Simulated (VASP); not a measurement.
# Sn3P4 (R-3m) in VASP: notebook

The runs below take Sn3P4 through single point, relaxation of cell and atoms, with PBE.

Program: VASP 6.6.1. These are calculated values, not measurements. Logs are shortened: lines on timing, memory, paths and dates and some standing lists are left out, and cuts for length are marked.

## Step 1: The cell of the first run

Symmetry: R-3m, No. 166, trigonal system. Conventional cell: a = 7.002 Å, b = 7.002 Å, c = 12.488 Å, α = 90.00°, β = 90.00°, γ = 120.00°. Sn (site symmetry 3m) has 4 P at 2.55 to 2.59 Å within 3.4 Å. Within 3.8 Å of Sn (site symmetry -3m) lie 6 P at 2.90 Å and 2 Sn at 3.69 Å. Within 3.6 Å of P (site symmetry 2/m) lie 4 Sn at 2.59 to 2.90 Å and 6 P at 3.50 Å. Within 3.6 Å of P (site symmetry -3m) lie 2 Sn at 2.55 Å and 6 P at 3.50 Å.

The cell was generated, and may not be a known phase.

## Step 2: Single point, PBE

Input file INCAR:

```
PREC = Accurate ; ENCUT = 520
EDIFF = 1E-6 ; ISMEAR = 0
SIGMA = 0.1 ; LREAL = False
LASPH = True ; NELM = 80
ALGO = Normal ; ISIF = 2
LWAVE = False ; LCHARG = True
GGA = PE ; LELF = True
LVHAR = True ; NBANDS = 40
```

Input file KPOINTS:

```
regular mesh
0
Gamma
  3 3 3
```

Input file POSCAR:

```
Sn3P4
1.0
    3.5011099160      2.0213667541      4.1625531553
   -3.5011099160      2.0213667541      4.1625531553
    0.0000000000     -4.0427335033      4.1625531577
Sn P
3 4
Direct
    0.7041970642      0.7041970642      0.7041970642
    0.2958029358      0.2958029358      0.2958029358
    0.0000000000      0.0000000000      0.0000000000
    0.0000000000      0.0000000000      0.5000000000
    0.5000000000      0.0000000000      0.0000000000
    0.0000000000      0.5000000000      0.0000000000
    0.5000000000      0.5000000000      0.5000000000
```

Potentials or basis: VASP PAW PBE potentials, release 64 (Sn_d, P).

Command:

```
$ cat potpaw_PBE.64/Sn_d/POTCAR potpaw_PBE.64/P/POTCAR > POTCAR
$ mpirun -np 1 vasp_std > vasp.out
```

OUTCAR:

```text
PREC = Accurate
   ENCUT = 520
   EDIFF = 1E-6
   ISMEAR = 0
   LREAL = False
   LASPH = True
   NELM = 80
   ISIF = 2
   GGA = PE

 ion  position               nearest neighbor table
   1  0.704  0.704  0.704-   7 2.55   4 2.59   6 2.59   5 2.59   3 3.69
   2  0.296  0.296  0.296-   7 2.55   4 2.59   6 2.59   5 2.59   3 3.69
   3  0.000  0.000  0.000-   5 2.90   6 2.90   6 2.90   5 2.90   4 2.90   4 2.90   1 3.69   2 3.69

   4  0.000  0.000  0.500-   1 2.59   2 2.59   3 2.90   3 2.90
   5  0.500  0.000  0.000-   1 2.59   2 2.59   3 2.90   3 2.90
   6  0.000  0.500  0.000-   1 2.59   2 2.59   3 2.90   3 2.90
   7  0.500  0.500  0.500-   1 2.55   2 2.55

  LATTYP: Found a trigonal (rhomboedric) cell.
 ALAT       =     5.8026324172
 COS(alpha) =     0.2718994371

  Lattice vectors:

 A1 = (   3.5011099160,   2.0213667541,   4.1625531553)
 A2 = (  -3.5011099160,   2.0213667541,   4.1625531553)
 A3 = (   0.0000000000,  -4.0427335033,   4.1625531577)

Analysis of symmetry for initial positions (statically):
=====================================================================
 Subroutine PRICEL returns:
 Original cell was already a primitive cell.

 Routine SETGRP: Setting up the symmetry group for a
 trigonal (rhombohedral) supercell.

 Subroutine GETGRP returns: Found 12 space group operations
 (whereof 12 operations were pure point group operations)
 out of a pool of 12 trial point group operations.

The static configuration has the point symmetry D_3d.

Analysis of symmetry for dynamics (positions and initial velocities):
=====================================================================
 Subroutine PRICEL returns:
 Original cell was already a primitive cell.

 Routine SETGRP: Setting up the symmetry group for a
 trigonal (rhombohedral) supercell.

 Subroutine GETGRP returns: Found 12 space group operations
 (whereof 12 operations were pure point group operations)
 out of a pool of 12 trial point group operations.

The dynamic configuration has the point symmetry D_3d.

 Subroutine INISYM returns: Found 12 space group operations
 (whereof 12 operations are pure point group operations),
 and found     1 'primitive' translations

----------------------------------------------------------------------------------------

                                     Primitive cell

  volume of cell :     176.7510

  direct lattice vectors                    reciprocal lattice vectors
     3.501109916  2.021366754  4.162553155     0.142811855  0.082452463  0.080079057
    -3.501109916  2.021366754  4.162553155    -0.142811855  0.082452463  0.080079057
     0.000000000 -4.042733503  4.162553158     0.000000000 -0.164904925  0.080079058

  length of vectors
     5.802632417  5.802632417  5.802632417     0.183320184  0.183320184  0.183320184

  position of ions in fractional coordinates (direct lattice)
     0.704197064  0.704197064  0.704197064
     0.295802936  0.295802936  0.295802936
     0.000000000  0.000000000  0.000000000
     0.000000000  0.000000000  0.500000000
     0.500000000  1.000000000  0.000000000
     1.000000000  0.500000000  0.000000000
     0.500000000  0.500000000  0.500000000

  ion indices of the primitive-cell ions
   primitive index   ion index
                 1           1
                 2           2
                 3           3
                 4           4
                 5           5
                 6           6
                 7           7

----------------------------------------------------------------------------------------

 KPOINTS: regular mesh

Automatic generation of k-mesh.
 Grid dimensions read from file:
 generate k-points for:    3    3    3

 Generating k-lattice:

  Cartesian coordinates                     Fractional coordinates (reciprocal lattice)
     0.047603952  0.027484154  0.026693019     0.333333333 -0.000000000  0.000000000
    -0.047603952  0.027484154  0.026693019    -0.000000000  0.333333333  0.000000000
     0.000000000 -0.054968308  0.026693019     0.000000000  0.000000000  0.333333333

  Length of vectors
     0.061106728  0.061106728  0.061106728

  Shift w.r.t. Gamma in fractional coordinates (k-lattice)
     0.000000000  0.000000000  0.000000000

 Subroutine IBZKPT returns following result:
 ===========================================

 Found      6 irreducible k-points:

 Following reciprocal coordinates:
            Coordinates               Weight
  0.000000  0.000000  0.000000      1.000000
  0.333333  0.000000  0.000000      6.000000
  0.333333  0.333333  0.000000      6.000000
 -0.333333  0.333333  0.000000      6.000000
  0.333333  0.333333  0.333333      2.000000
 -0.333333  0.333333  0.333333      6.000000
   k-points           NKPTS =      6   k-points in BZ     NKDIM =      6   number of bands    NBANDS=     40
   number of dos      NEDOS =    301   number of ions     NIONS =      7
   total plane-waves  NPLWV = 110592
   dimension x,y,z NGX =    48 NGY =   48 NGZ =   48
   dimension x,y,z NGXF=    96 NGYF=   96 NGZF=   96
   ions per type =               3   4
   NGX,Y,Z   is equivalent  to a cutoff of  13.75, 13.75, 13.75 a.u.
   NGXF,Y,Z  is equivalent  to a cutoff of  27.50, 27.50, 27.50 a.u.
 SYSTEM =  unknown system
   PREC   = accura    normal or accurate (medium, high low for compatibility)
   ISTART =      0    job   : 0-new  1-cont  2-samecut
   ICHARG =      2    charge: 1-file 2-atom 10-const
   ISPIN  =      1    spin polarized calculation?
   LNONCOLLINEAR =      F non collinear calculations
   LSORBIT =      F    spin-orbit coupling
   LASPH  =      T    aspherical Exc in radial PAW
   ENCUT  =  520.0 eV  38.22 Ry    6.18 a.u.  10.79 10.79 10.79*2*pi/ulx,y,z
   NELM   =     80;   NELMIN=  2; NELMDL= -5     # of ELM steps
   EDIFF  = 0.1E-05   stopping-criterion for ELM
   LREAL  =      F    real-space projection
   EDIFFG = 0.1E-04   stopping-criterion for IOM
   NSW    =      0    number of steps for IOM
   IBRION =     -1    ionic relax: 0-MD 1-quasi-New 2-CG
   NFREE  =      0    steps in history (QN), initial steepest desc. (CG)
   ISIF   =      2    stress and relaxation
   ISYM   =      2    0-nonsym 1-usesym 2-fastsym
   POTIM  = 0.5000    time-step for ionic-motion
   TEBEG  =    0.0;   TEEND  =   0.0 temperature during run
   PSTRESS=    0.0 pullay stress
   NELECT =      62.0000    total number of electrons
   NUPDOWN=      -1.0000    fix difference up-down
   EMIN   =  10.00;   EMAX   =-10.00  energy-range for DOS
   EFERMI =   0.00;   METHOD = LEGACY
   ISMEAR =     0;   SIGMA  =   0.10  broadening in eV -4-tet -1-fermi 0-gaus
   EFERMI_NEDOS =   21; number of points for ismear=-14 and -15
   IALGO  =     38    algorithm
   IMIX   =      4    mixing-type and parameters
     AMIX     =   0.40;   BMIX     =  1.00
     AMIX_MAG =   1.60;   BMIX_MAG =  1.00
  volume/ion in A,a.u.               =      25.25       170.40
  Fermi-wavevector in a.u.,A,eV,Ry     =   1.154564  2.181810 18.136818  1.333019
  Thomas-Fermi vector in A             =   2.291200
   LORBIT       =      0    0 simple, 1 ext, 2 COOP (PROOUT), +10 PAW based schemes
   GGA     = PE    functional components
   LHFCALC =     F    Hartree Fock is set to
   AEXX    =    0.0000 exact exchange contribution
   IVDW    =     0    specifies the selected vdW correction
   LEPSILON=     F    determine dielectric tensor
   LRPA    =     F    only Hartree local field effects (RPA)
 non-spin polarized calculation
 Gauss-broadening in eV      SIGMA  =   0.10
  energy-cutoff  :      520.00
  volume of cell :      176.75
 maximum number of plane-waves:      4771
 NGX is ok and might be reduce to    48
   NGX = 21   NGY = 21   NGZ = 21

 number of electron      61.9999999 magnetization

 Free energy of the ion-electron system (eV)
  ---------------------------------------------------
  ext. energy  EPLUGINS =         0.00000000
  ---------------------------------------------------
  free energy    TOTEN  =       -28.93568685 eV

  energy without entropy =      -28.88575929  energy(sigma->0) =      -28.91072307

 E-fermi :   5.6701     XC(G=0):  -9.5703

 val. band max:        5.6651184962   @ k =   0.3333   0.0000   0.0000
 cond. band min:       5.7197494795   @ k =  -0.3333   0.3333   0.0000
 fundamental gap:      0.0546309833
 Fermi energy:         5.6701050976

 k-point     1 :       0.0000    0.0000    0.0000
  band No.  band energies     occupation
      1     -15.9883      2.00000
      2     -15.9883      2.00000
      3     -15.9735      2.00000
      4     -15.9735      2.00000
      5     -15.9514      2.00000
      6     -15.9406      2.00000
[... 32 lines left out ...]
     39      10.6773      0.00000
     40      11.4418      0.00000

 k-point     2 :       0.3333    0.0000    0.0000
  band No.  band energies     occupation
      1     -15.9851      2.00000
      2     -15.9848      2.00000
      3     -15.9777      2.00000
      4     -15.9775      2.00000
      5     -15.9496      2.00000
      6     -15.9418      2.00000
[... 32 lines left out ...]
     39      10.2432      0.00000
     40      10.7025      0.00000

 k-point     3 :       0.3333    0.3333    0.0000
  band No.  band energies     occupation
      1     -15.9888      2.00000
      2     -15.9823      2.00000
      3     -15.9806      2.00000
      4     -15.9728      2.00000
      5     -15.9491      2.00000
      6     -15.9425      2.00000
[... 32 lines left out ...]
     39       9.5743      0.00000
     40      10.5272      0.00000

 k-point     4 :      -0.3333    0.3333    0.0000
  band No.  band energies     occupation
      1     -15.9861      2.00000
      2     -15.9852      2.00000
      3     -15.9775      2.00000
      4     -15.9760      2.00000
      5     -15.9497      2.00000
      6     -15.9415      2.00000
[... 32 lines left out ...]
     39      10.0893      0.00000
     40      10.7473      0.00000

 k-point     5 :       0.3333    0.3333    0.3333
  band No.  band energies     occupation
      1     -15.9848      2.00000
      2     -15.9848      2.00000
      3     -15.9773      2.00000
      4     -15.9773      2.00000
      5     -15.9495      2.00000
      6     -15.9421      2.00000
[... 32 lines left out ...]
     39       9.3071      0.00000
     40       9.8224      0.00000

 k-point     6 :      -0.3333    0.3333    0.3333
  band No.  band energies     occupation
      1     -15.9856      2.00000
      2     -15.9854      2.00000
      3     -15.9768      2.00000
      4     -15.9767      2.00000
      5     -15.9482      2.00000
      6     -15.9431      2.00000
[... 32 lines left out ...]
     39       9.3743      0.00000
     40       9.9708      0.00000

------------------------ aborting loop because EDIFF is reached ----------------------------------------

  FORCE on cell =-STRESS in cart. coord.  units (eV):
  Direction    XX          YY          ZZ          XY          YZ          ZX
  --------------------------------------------------------------------------------------
  -------------------------------------------------------------------------------------
  Total       -0.0798561     -0.0798561     -0.1246895      0.0000000     -0.0000000     -0.0000000
  in kB       -0.7238634     -0.7238634     -1.1302609      0.0000000     -0.0000000     -0.0000000
  external PRESSURE =      -0.8593292 kB  Pullay stress =       0.0000000 kB

 VOLUME and BASIS-vectors are now :
 -----------------------------------------------------------------------------
  energy-cutoff  :      520.00
  volume of cell :      176.75
      direct lattice vectors                 reciprocal lattice vectors
     3.501109916  2.021366754  4.162553155     0.142811855  0.082452463  0.080079057
    -3.501109916  2.021366754  4.162553155    -0.142811855  0.082452463  0.080079057
     0.000000000 -4.042733503  4.162553158     0.000000000 -0.164904925  0.080079058

 POSITION                                       TOTAL-FORCE (eV/Angst)
 -----------------------------------------------------------------------------------
      0.00000      0.00000      8.79377        -0.000000     -0.000000     -0.003054
      0.00000      0.00000      3.69389        -0.000000      0.000000      0.003054
      0.00000      0.00000      0.00000        -0.000000     -0.000000      0.000000
      0.00000     -2.02137      2.08128        -0.000000     -0.000000      0.000000
      1.75055      1.01068      2.08128        -0.000000     -0.000000     -0.000000
     -1.75055      1.01068      2.08128        -0.000000     -0.000000     -0.000000
      0.00000      0.00000      6.24383         0.000000     -0.000000      0.000000
 -----------------------------------------------------------------------------------
    total drift:                                0.000000      0.000000     -0.000000

  FREE ENERGIE OF THE ION-ELECTRON SYSTEM (eV)
  ---------------------------------------------------
  free  energy   TOTEN  =       -28.9356868533 eV

  energy  without entropy=      -28.8857592910  energy(sigma->0) =      -28.91072307
```

Wall time 70 s (1 thread of Intel Xeon Platinum 8488C (Sapphire Rapids), shared host); peak memory 0.31 GiB.

Results:

```yaml
Free_energy: -28.9357 eV
Pressure: -0.1 GPa
Largest_force: 0.003 eV/Å
Band_gap_on_the_k_mesh: zero (bands 31 and 32 overlap by 0.87 eV)
```

Forces in eV/Å, atoms in the order of the input:
```
Sn   0.000  0.000 -0.003
Sn   0.000  0.000  0.003
Sn   0.000  0.000  0.000
P    0.000  0.000  0.000
P    0.000  0.000  0.000
P    0.000  0.000  0.000
P    0.000  0.000  0.000
```

Caveat: the k points lie up to 0.38 Å⁻¹ apart, too coarse for converged energies and pressures of a metal; spin-orbit coupling is left out, which moves the levels of the heavy elements.

[end of part 1 of 2]

The gap in the log of VASP goes by the Fermi energy; the results here count the filled bands.